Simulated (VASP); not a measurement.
SnSe2:

```
Sn Se
1.0
     3.82515    0.00000    0.00000
    -1.91257    3.31268    0.00000
     0.00000    0.00000    6.22708
Sn Se
1 2
Direct
  0.00000 0.00000 0.00000
  0.33333 0.66667 0.25308
  0.66667 0.33333 0.74692
```

Base run:

* Program: VASP 6.6.1
* Functional: PBE
* Potentials or basis: VASP PAW PBE potentials, release 64 (Sn_d, Se)
* Cutoff: 500 eV
* k mesh: 12 × 12 × 4
* Occupations: gaussian, width 0.01 eV
* Spin: no spin polarisation

Its results: band gap on the k mesh 0.74 eV (least direct gap 1.12 eV); pressure 3.0 GPa; largest force 0.275 eV/Å.

Q: After a change of settings the same cell gave: band gap on the k mesh 0.79 eV (least direct gap 1.12 eV); pressure 3.0 GPa; largest force 0.262 eV/Å. Which change was it?
A. functional from PBE to r2SCAN; cutoff from 500 eV to 550 eV; k mesh from 12 × 12 × 4 to 6 × 6 × 2
B. k mesh from 12 × 12 × 4 to 6 × 6 × 4
C. functional from PBE to PBEsol; k mesh from 12 × 12 × 4 to 6 × 6 × 2

A: B.

Caveats: semilocal functionals underestimate gaps, and a narrow one can read as zero; spin-orbit coupling is left out, which moves the levels of the heavy elements; this functional lacks dispersion, which binds layers or chains, so the pressure and a relaxed spacing across them are unreliable; the cell stands under pressure (at least some runs).

Wall time of the runs with 3 atoms in the input: PBEsol single point, 27 s; PBE single point (3 runs), 23 to 89 s each; r2SCAN single point, 2.8 min. They ran on one MPI rank of Intel Xeon (Emerald Rapids) or Intel Xeon 8481C. Launch command: `mpirun -np 1 vasp_std > vasp.out`. Each time covers all that its run computed. The hosts were shared with other jobs, which can slow a run.
